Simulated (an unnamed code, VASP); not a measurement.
ZnO2: VASP beside the unnamed code

INCAR

```
ALGO = Normal ; EDIFF = 1E-6
ENCUT = 600 ; GGA = CA
GGA_COMPAT = F ; ISIF = 2
ISMEAR = 0 ; LASPH = T
LCHARG = T ; LELF = T
LREAL = F ; LVHAR = T
LWAVE = F ; NBANDS = 60
NELM = 120 ; PREC = Accurate
SIGMA = 0.05
```

File KPOINTS:

```
k-points
0
Gamma
  6 6 6
```

Contents of POSCAR:

```
ZnO2
1.0
    4.7880523134      0.2986920996      0.2986920996
    0.2986920996      4.7880523134      0.2986920996
    0.2986920996      0.2986920996      4.7880523134
Zn O
4 8
Direct
    0.0000000000      0.5000000000      0.5000000000
    0.5000000000      0.5000000000      0.0000000000
    0.5000000000      0.0000000000      0.5000000000
    0.0000000000      0.0000000000      0.0000000000
    0.4124106084      0.0875893916      0.9124106084
    0.0875893916      0.9124106084      0.4124106084
    0.9124106084      0.4124106084      0.0875893916
    0.5875893916      0.5875893916      0.5875893916
    0.4124106084      0.4124106084      0.4124106084
    0.0875893916      0.5875893916      0.9124106084
    0.9124106084      0.0875893916      0.5875893916
    0.5875893916      0.9124106084      0.0875893916
```

Input for the unnamed code:

```yaml
crystal:
  lattice:
    - [4.7880523134, 0.2986920996, 0.2986920996]
    - [0.2986920996, 4.7880523134, 0.2986920996]
    - [0.2986920996, 0.2986920996, 4.7880523134]
  atoms:
    - { symbol: Zn, position: [0.0, 0.5, 0.5] }
    - { symbol: Zn, position: [0.5, 0.5, 0.0] }
    - { symbol: Zn, position: [0.5, 0.0, 0.5] }
    - { symbol: Zn, position: [0.0, 0.0, 0.0] }
    - { symbol: O, position: [0.4124106094, 0.0875893906, 0.9124106094] }
    - { symbol: O, position: [0.0875893906, 0.9124106094, 0.4124106094] }
    - { symbol: O, position: [0.9124106094, 0.4124106094, 0.0875893906] }
    - { symbol: O, position: [0.5875893906, 0.5875893906, 0.5875893906] }
    - { symbol: O, position: [0.4124106094, 0.4124106094, 0.4124106094] }
    - { symbol: O, position: [0.0875893906, 0.5875893906, 0.9124106094] }
    - { symbol: O, position: [0.9124106094, 0.0875893906, 0.5875893906] }
    - { symbol: O, position: [0.5875893906, 0.9124106094, 0.0875893906] }
basis:
  ecutwfc: 520.0
kpoints:
  mp_grid: { grid: [6, 6, 6] }
hamiltonian:
  xc: lda
  pseudopotentials: { kind: paw, paw: { folder: soft_1 } }
scf:
  occupations: { method: gaussian, width: 0.05 }
output:
  forces: true
  stress: true
  eigenvalues: true
```

Alike in both runs: task single point; functional LDA; k mesh 6 × 6 × 6; occupations gaussian, width 0.05 eV; no spin polarisation.

```csv
,VASP,unnamed code
version,VASP 6.6.1,unnamed code
potentials or method,"VASP PAW LDA potentials, release 64 (Zn, O), cutoff 600 eV","scalar-relativistic, plane waves, PAW"
valence electrons in the cell,96,96
```

```csv
,VASP,unnamed code,unnamed code less VASP
gap on the k mesh at the Fermi level (eV),none,none,-
pressure (GPa),7.4,5.8,-1.62
"traceless stress, the component that is largest in VASP (GPa)",-12.40,-12.19,+0.205
rms of the force components (eV/Å),0.884,0.729,-0.1543
```

The unnamed code warns that its potentials were made for another functional, while VASP's fit it. LDA's correlation is that of Perdew and Zunger in VASP and of Perdew and Wang (1992) in the unnamed code. Atom by atom the forces differ by 0.170 eV/Å (rms over components). A gap of «none» marks a metal or a gap that the smearing closes.

How long it took:

|  | VASP | unnamed code |
| --- | --- | --- |
| wall time | not given | 8.2 s |
| run on | 1 core | 4 threads |
| processor | Intel Xeon 6975P-C (Granite Rapids) | Arm Neoverse V1 |
| launch command | `mpirun -np 1 vasp_std > vasp.out` | `dft run input.yaml --threads 4 --pin off --max-ram 8192MiB --backend cpu --events-out ev --progress --plain --runs-dir out` |

Each time is that of a single run on a shared host, so it is rough. A time includes anything else that the run computed. The unnamed code was a development build. These times show the scale of the cost.
